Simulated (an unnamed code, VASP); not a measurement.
Os: VASP beside the unnamed code

The input INCAR:

```
SYSTEM = Os
PREC = Accurate
ENCUT = 600
EDIFF = 1E-7
ISMEAR = -1
SIGMA = 0.05
LREAL = .False.
LASPH = .True.
NELM = 80
ALGO = Normal
ISIF = 3
LWAVE = .False.
LCHARG = .False.
GGA = RP
IVDW = 13
IBRION = 2
NSW = 60
EDIFFG = -0.01
```

The input KPOINTS:

```
regular mesh
0
Gamma
  11 11 6
  0 0 0
```

Contents of POSCAR:

```
Os
1.0
    2.7341000000      0.0000000000      0.0000000000
   -1.3670500000      2.3678000565      0.0000000000
    0.0000000000      0.0000000000      4.3197000000
Os
2
Direct
    0.6666666667      0.3333333333      0.7500000000
    0.3333333333      0.6666666667      0.2500000000
```

The input input.yaml:

```yaml
crystal:
  lattice:
    - [2.7341, 0.0, 0.0]
    - [-1.36705, 2.3678000565, 0.0]
    - [0.0, 0.0, 4.3197]
  atoms:
    - { symbol: Os, position: [0.6666666667, 0.3333333333, 0.75] }
    - { symbol: Os, position: [0.3333333333, 0.6666666667, 0.25] }
hamiltonian:
  xc: rpbe
  pseudopotentials: { kind: paw }
  dispersion: d4
kpoints:
  mp_grid: { grid: [11, 11, 6] }
scf:
  occupations: { method: fermi_dirac, width: 0.05 }
output:
  forces: true
  stress: true
  write_density: true
  write_potential: true
  elf: true
  volumetric_format: npy
relax:
  f_tol: 0.01
  max_steps: 40
  cell: { stress_tol: 0.05 }
```

Alike in both runs: task relaxation of cell and atoms; functional RPBE; dispersion D4; k mesh 11 × 11 × 6; occupations fermi-dirac, width 0.05 eV; no spin polarisation.

|  | VASP | unnamed code |
| --- | --- | --- |
| version | VASP 6.6.1 | unnamed code |
| potentials or method | VASP PAW PBE potentials, release 64 (Os) | unnamed-code PAW |
| plane-wave cutoff (eV) | 600 | 420 |
| valence electrons in the cell | 16 | 32 |

The unnamed code gave:

| Property | Result |
| --- | --- |
| gap on the k mesh at the Fermi level, each at its own relaxed structure (eV) | none |
| relaxed volume (Å³/atom) | 13.96 |
| relaxed length of the cell vector where the two differ most in proportion (Å) | 4.320 |

**Question.** What did VASP give for the same quantities?

**Answer.** gap on the k mesh at the Fermi level, each at its own relaxed structure (eV): none; relaxed volume (Å³/atom): 13.95; relaxed length of the cell vector where the two differ most in proportion (Å): 4.319.

VASP's potentials were made for PBE, not for RPBE. A gap of «none» marks a metal or a gap that the smearing closes. VASP's potentials hold 16 valence electrons a cell and the unnamed code's 32, so a difference there can come from the potentials and not from the codes.

Neither program's run includes spin-orbit coupling. Noted on the unnamed code's run: the plane-wave basis is chosen anew once the cell has moved, so the energies of steps on either side of that aren't comparable.

Time and hardware:

|  | VASP | unnamed code |
| --- | --- | --- |
| wall time | not given | 3.4 s |
| run on | 1 core | 2 threads |
| processor | Intel Xeon Platinum 8488C (Sapphire Rapids) | AMD EPYC 7B13 (Zen 3) |
| launch command | `mpirun -np 1 vasp_std > vasp.out` | `dft run input.yaml --threads 2 --pin off --max-ram 5120MiB --backend cpu --events-out ev --progress --plain --runs-dir out` |

Each run was timed once on a shared host, so it is rough. The unnamed code's time covers its whole relaxation, of 4 steps. The unnamed code was a development build. These times show the scale of the cost.
